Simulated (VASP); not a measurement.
# RuW2 (P6_3/mmc) in VASP: single point with PBE

Aim: the single point of RuW2 with PBE.

Program: VASP 6.6.1. These are calculated values, not measurements. Logs are shortened: lines on timing, memory, paths and dates and some standing lists are left out, and cuts for length are marked.

**1. The cell of the first run**

Symmetry: P6_3/mmc, No. 194, hexagonal system. The conventional cell has a = 2.789 Å, b = 2.789 Å, c = 13.844 Å, α = 90.00°, β = 90.00°, γ = 120.00°. Ru (site symmetry -6m2) has 6 W at 2.75 Å and 6 Ru at 2.79 Å within 3.6 Å. Within 3.6 Å of W (site symmetry 3m) lie 3 Ru at 2.75 Å and 9 W at 2.79 to 2.94 Å.

The cell was generated, and may not be a known phase.

**2. Single point, PBE**

File INCAR:

```
PREC = Accurate
ENCUT = 500
EDIFF = 1E-6
ISMEAR = 0
SIGMA = 0.2
LREAL = F
LASPH = T
NELM = 120
ALGO = Normal
ISIF = 2
LWAVE = F
LCHARG = T
GGA = PE
LELF = T
LVHAR = T
NBANDS = 51
GGA_COMPAT = F
```

File KPOINTS:

```
regular mesh
0
Gamma
  6 6 2
```

File POSCAR:

```
RuW2
1.0
    2.7892946391      0.0000000000      0.0000000000
   -1.3946473196      2.4156000161      0.0000000000
    0.0000000000      0.0000000000     13.8442760133
Ru W
2 4
Direct
    0.3333333333      0.6666666667      0.2500000000
    0.6666666667      0.3333333333      0.7500000000
    0.3333333333      0.6666666667      0.5887173427
    0.6666666667      0.3333333333      0.0887173427
    0.6666666667      0.3333333333      0.4112826573
    0.3333333333      0.6666666667      0.9112826573
```

Potentials or basis: VASP PAW PBE potentials, release 64 (Ru_pv, W_sv).

Command:

```bash
cat potpaw_PBE.64/Ru_pv/POTCAR potpaw_PBE.64/W_sv/POTCAR > POTCAR
mpirun -np 1 vasp_std > vasp.out
```

OUTCAR:

```text
PREC = Accurate
   ENCUT = 500
   EDIFF = 1E-6
   ISMEAR = 0
   LREAL = F
   LASPH = T
   NELM = 120
   ISIF = 2
   GGA = PE

 ion  position               nearest neighbor table
   1  0.333  0.667  0.250-   4 2.75   5 2.75   4 2.75   5 2.75   4 2.75   5 2.75
   2  0.667  0.333  0.750-   3 2.75   6 2.75   3 2.75   6 2.75   3 2.75   6 2.75
   3  0.333  0.667  0.589-   2 2.75   2 2.75   2 2.75   5 2.94   5 2.94   5 2.94
   4  0.667  0.333  0.089-   1 2.75   1 2.75   1 2.75   6 2.94   6 2.94   6 2.94
   5  0.667  0.333  0.411-   1 2.75   1 2.75   1 2.75   3 2.94   3 2.94   3 2.94
   6  0.333  0.667  0.911-   2 2.75   2 2.75   2 2.75   4 2.94   4 2.94   4 2.94

  LATTYP: Found a hexagonal cell.
 ALAT       =     2.7892946391
 C/A-ratio  =     4.9633609226

  Lattice vectors:

 A1 = (   2.7892946391,   0.0000000000,   0.0000000000)
 A2 = (  -1.3946473196,   2.4156000161,   0.0000000000)
 A3 = (   0.0000000000,   0.0000000000,  13.8442760133)

Analysis of symmetry for initial positions (statically):
=====================================================================
 Subroutine PRICEL returns:
 Original cell was already a primitive cell.

 Routine SETGRP: Setting up the symmetry group for a
 hexagonal supercell.

 Subroutine GETGRP returns: Found 24 space group operations
 (whereof 12 operations were pure point group operations)
 out of a pool of 24 trial point group operations.

The static configuration has the point symmetry D_3d.
 The point group associated with its full space group is D_6h.

Analysis of symmetry for dynamics (positions and initial velocities):
=====================================================================
 Subroutine PRICEL returns:
 Original cell was already a primitive cell.

 Routine SETGRP: Setting up the symmetry group for a
 hexagonal supercell.

 Subroutine GETGRP returns: Found 24 space group operations
 (whereof 12 operations were pure point group operations)
 out of a pool of 24 trial point group operations.

The dynamic configuration has the point symmetry D_3d.
 The point group associated with its full space group is D_6h.

 Subroutine INISYM returns: Found 24 space group operations
 (whereof 12 operations are pure point group operations),
 and found     1 'primitive' translations

----------------------------------------------------------------------------------------

                                     Primitive cell

  volume of cell :      93.2802

  direct lattice vectors                    reciprocal lattice vectors
     2.789294639  0.000000000  0.000000000     0.358513578  0.206987911  0.000000000
    -1.394647320  2.415600016  0.000000000     0.000000000  0.413975821  0.000000000
     0.000000000  0.000000000 13.844276013     0.000000000  0.000000000  0.072232018

  length of vectors
     2.789294639  2.789294639 13.844276013     0.413975821  0.413975821  0.072232018

  position of ions in fractional coordinates (direct lattice)
     0.333333333  0.666666667  0.250000000
     0.666666667  0.333333333  0.750000000
     0.333333333  0.666666667  0.588717343
     0.666666667  0.333333333  0.088717343
     0.666666667  0.333333333  0.411282657
     0.333333333  0.666666667  0.911282657

  ion indices of the primitive-cell ions
   primitive index   ion index
                 1           1
                 2           2
                 3           3
                 4           4
                 5           5
                 6           6

----------------------------------------------------------------------------------------

 KPOINTS: regular mesh

Automatic generation of k-mesh.
 Grid dimensions read from file:
 generate k-points for:    6    6    2

 Generating k-lattice:

  Cartesian coordinates                     Fractional coordinates (reciprocal lattice)
     0.059752263  0.034497985  0.000000000     0.166666667  0.000000000  0.000000000
     0.000000000  0.068995970  0.000000000     0.000000000  0.166666667  0.000000000
     0.000000000  0.000000000  0.036116009     0.000000000  0.000000000  0.500000000

  Length of vectors
     0.068995970  0.068995970  0.036116009

  Shift w.r.t. Gamma in fractional coordinates (k-lattice)
     0.000000000  0.000000000  0.000000000

 Subroutine IBZKPT returns following result:
 ===========================================

 Found     14 irreducible k-points:

 Following reciprocal coordinates:
            Coordinates               Weight
  0.000000  0.000000  0.000000      1.000000
  0.166667  0.000000  0.000000      6.000000
  0.333333  0.000000  0.000000      6.000000
  0.500000 -0.000000  0.000000      3.000000
  0.166667  0.166667  0.000000      6.000000
  0.333333  0.166667  0.000000     12.000000
  0.333333  0.333333  0.000000      2.000000
  0.000000  0.000000  0.500000      1.000000
  0.166667  0.000000  0.500000      6.000000
  0.333333  0.000000  0.500000      6.000000
  0.500000 -0.000000  0.500000      3.000000
  0.166667  0.166667  0.500000      6.000000
  0.333333  0.166667  0.500000     12.000000
  0.333333  0.333333  0.500000      2.000000
   k-points           NKPTS =     14   k-points in BZ     NKDIM =     14   number of bands    NBANDS=     51
   number of dos      NEDOS =    301   number of ions     NIONS =      6
   total plane-waves  NPLWV =  43200
   dimension x,y,z NGX =    20 NGY =   20 NGZ =  108
   dimension x,y,z NGXF=    40 NGYF=   40 NGZF=  216
   ions per type =               2   4
   NGX,Y,Z   is equivalent  to a cutoff of  11.92, 11.92, 12.97 a.u.
   NGXF,Y,Z  is equivalent  to a cutoff of  23.84, 23.84, 25.94 a.u.
 SYSTEM =  unknown system
   PREC   = accura    normal or accurate (medium, high low for compatibility)
   ISTART =      0    job   : 0-new  1-cont  2-samecut
   ICHARG =      2    charge: 1-file 2-atom 10-const
   ISPIN  =      1    spin polarized calculation?
   LNONCOLLINEAR =      F non collinear calculations
   LSORBIT =      F    spin-orbit coupling
   LASPH  =      T    aspherical Exc in radial PAW
   ENCUT  =  500.0 eV  36.75 Ry    6.06 a.u.   5.09  5.09 25.24*2*pi/ulx,y,z
   NELM   =    120;   NELMIN=  2; NELMDL= -5     # of ELM steps
   EDIFF  = 0.1E-05   stopping-criterion for ELM
   LREAL  =      F    real-space projection
   EDIFFG = 0.1E-04   stopping-criterion for IOM
   NSW    =      0    number of steps for IOM
   IBRION =     -1    ionic relax: 0-MD 1-quasi-New 2-CG
   NFREE  =      0    steps in history (QN), initial steepest desc. (CG)
   ISIF   =      2    stress and relaxation
   ISYM   =      2    0-nonsym 1-usesym 2-fastsym
   POTIM  = 0.5000    time-step for ionic-motion
   TEBEG  =    0.0;   TEEND  =   0.0 temperature during run
   PSTRESS=    0.0 pullay stress
   NELECT =      84.0000    total number of electrons
   NUPDOWN=      -1.0000    fix difference up-down
   EMIN   =  10.00;   EMAX   =-10.00  energy-range for DOS
   EFERMI =   0.00;   METHOD = LEGACY
   ISMEAR =     0;   SIGMA  =   0.20  broadening in eV -4-tet -1-fermi 0-gaus
   EFERMI_NEDOS =   21; number of points for ismear=-14 and -15
   IALGO  =     38    algorithm
   IMIX   =      4    mixing-type and parameters
     AMIX     =   0.40;   BMIX     =  1.00
     AMIX_MAG =   1.60;   BMIX_MAG =  1.00
  volume/ion in A,a.u.               =      15.55       104.91
  Fermi-wavevector in a.u.,A,eV,Ry     =   1.580901  2.987470 34.004338  2.499248
  Thomas-Fermi vector in A             =   2.681058
   LORBIT       =      0    0 simple, 1 ext, 2 COOP (PROOUT), +10 PAW based schemes
   GGA     = PE    functional components
   LHFCALC =     F    Hartree Fock is set to
   AEXX    =    0.0000 exact exchange contribution
   IVDW    =     0    specifies the selected vdW correction
   LEPSILON=     F    determine dielectric tensor
   LRPA    =     F    only Hartree local field effects (RPA)
 non-spin polarized calculation
 Gauss-broadening in eV      SIGMA  =   0.20
  energy-cutoff  :      500.00
  volume of cell :       93.28
 maximum number of plane-waves:      2403
   NGX = 11   NGY = 11   NGZ = 51

 number of electron      84.0000002 magnetization

 Free energy of the ion-electron system (eV)
  ---------------------------------------------------
  ext. energy  EPLUGINS =         0.00000000
  ---------------------------------------------------
  free energy    TOTEN  =       -68.94302425 eV

  energy without entropy =      -68.81096545  energy(sigma->0) =      -68.87699485

 E-fermi :  11.0126     XC(G=0): -13.6002

 val. band max:       11.0096110886   @ k =   0.3333   0.3333   0.5000
 cond. band min:      11.0128008026   @ k =   0.1667   0.1667   0.5000
 fundamental gap:      0.0031897140
 Fermi energy:        11.0125574506

 k-point     1 :       0.0000    0.0000    0.0000
  band No.  band energies     occupation
      1     -62.7066      2.00000
      2     -62.7064      2.00000
      3     -62.6704      2.00000
      4     -62.6703      2.00000
      5     -31.5396      2.00000
      6     -31.5376      2.00000
[... 43 lines left out ...]
     50      11.8319      0.00000
     51      13.8103      0.00000

 k-point     2 :       0.1667    0.0000    0.0000
  band No.  band energies     occupation
      1     -62.6811      2.00000
      2     -62.6809      2.00000
      3     -62.6492      2.00000
      4     -62.6490      2.00000
      5     -31.5150      2.00000
      6     -31.5138      2.00000
[... 43 lines left out ...]
     50      12.4054      0.00000
     51      13.3527      0.00000

 k-point     3 :       0.3333    0.0000    0.0000
  band No.  band energies     occupation
      1     -62.6285      2.00000
      2     -62.6284      2.00000
      3     -62.6076      2.00000
      4     -62.6076      2.00000
      5     -31.7494      2.00000
      6     -31.7491      2.00000
[... 43 lines left out ...]
     50      13.9369      0.00000
     51      14.7125      0.00000
[... 487 lines left out ...]
 k-point    13 :       0.3333    0.1667    0.5000
  band No.  band energies     occupation
      1     -62.6004      2.00000
      2     -62.6004      2.00000
      3     -62.5884      2.00000
      4     -62.5884      2.00000
      5     -31.8149      2.00000
      6     -31.8149      2.00000
[... 43 lines left out ...]
     50      14.1514      0.00000
     51      15.0877      0.00000

 k-point    14 :       0.3333    0.3333    0.5000
  band No.  band energies     occupation
      1     -62.5825      2.00000
      2     -62.5825      2.00000
      3     -62.5825      2.00000
      4     -62.5825      2.00000
      5     -31.7245      2.00000
      6     -31.7245      2.00000
[... 43 lines left out ...]
     50      14.3572      0.00000
     51      14.8120      0.00000

------------------------ aborting loop because EDIFF is reached ----------------------------------------

  FORCE on cell =-STRESS in cart. coord.  units (eV):
  Direction    XX          YY          ZZ          XY          YZ          ZX
  --------------------------------------------------------------------------------------
  -------------------------------------------------------------------------------------
  Total        0.0211572      0.0211572      0.0105489     -0.0000000      0.0000000     -0.0000000
  in kB        0.3633959      0.3633959      0.1811868     -0.0000000      0.0000000     -0.0000000
  external PRESSURE =       0.3026596 kB  Pullay stress =       0.0000000 kB

 VOLUME and BASIS-vectors are now :
 -----------------------------------------------------------------------------
  energy-cutoff  :      500.00
  volume of cell :       93.28
      direct lattice vectors                 reciprocal lattice vectors
     2.789294639  0.000000000  0.000000000     0.358513578  0.206987911  0.000000000
    -1.394647320  2.415600016  0.000000000     0.000000000  0.413975821  0.000000000
     0.000000000  0.000000000 13.844276013     0.000000000  0.000000000  0.072232018

 POSITION                                       TOTAL-FORCE (eV/Angst)
 -----------------------------------------------------------------------------------
     -0.00000      1.61040      3.46107        -0.000000     -0.000000     -0.000000
      1.39465      0.80520     10.38321         0.000000      0.000000     -0.000000
     -0.00000      1.61040      8.15037         0.000000      0.000000      0.016498
      1.39465      0.80520      1.22823         0.000000     -0.000000      0.016498
      1.39465      0.80520      5.69391        -0.000000     -0.000000     -0.016498
     -0.00000      1.61040     12.61605        -0.000000      0.000000     -0.016498
 -----------------------------------------------------------------------------------
    total drift:                               -0.000000      0.000000     -0.000000

  FREE ENERGIE OF THE ION-ELECTRON SYSTEM (eV)
  ---------------------------------------------------
  free  energy   TOTEN  =       -68.9430242456 eV

  energy  without entropy=      -68.8109654531  energy(sigma->0) =      -68.87699485
```

Wall time 2.9 min (1 thread of Intel Xeon (Emerald Rapids), shared host); peak memory 0.22 GiB.

What came out:

| Property | Result |
| --- | --- |
| Free energy | -68.9430 eV |
| Pressure | 0.0 GPa |
| Largest force | 0.016 eV/Å |
| Band gap on the k mesh | zero (bands 42 and 43 overlap by 1.93 eV) |

Forces in eV/Å, atoms in the order of the input:
```
Ru   0.000  0.000  0.000
Ru   0.000  0.000  0.000
W    0.000  0.000  0.016
W    0.000  0.000  0.016
W    0.000  0.000 -0.016
W    0.000  0.000 -0.016
```

Levels at points of the mesh, in eV from the Fermi level:
| k point | band 39 | band 40 | band 41 | band 42 | band 43 | band 44 | band 45 | band 46 |
| --- | --- | --- | --- | --- | --- | --- | --- | --- |
| (0.00, 0.00, 0.00) | -0.92 | -0.92 | -0.80 | -0.33 | -0.33 | 0.02 | 0.02 | 0.51 |
| (0.50, 0.00, 0.00) | -0.27 | 0.29 | 0.59 | 1.50 | 1.59 | 1.81 | 1.96 | 2.01 |
| (0.00, 0.00, 0.50) | -1.07 | -1.07 | -0.13 | -0.13 | -0.13 | -0.13 | 0.08 | 0.08 |
| (0.50, 0.00, 0.50) | 0.58 | 0.58 | 1.08 | 1.08 | 1.25 | 1.25 | 1.62 | 1.62 |

Caveat: the k points lie up to 0.43 Å⁻¹ apart, too coarse for converged energies and pressures of a metal; spin-orbit coupling is left out, which moves the levels of the heavy elements.
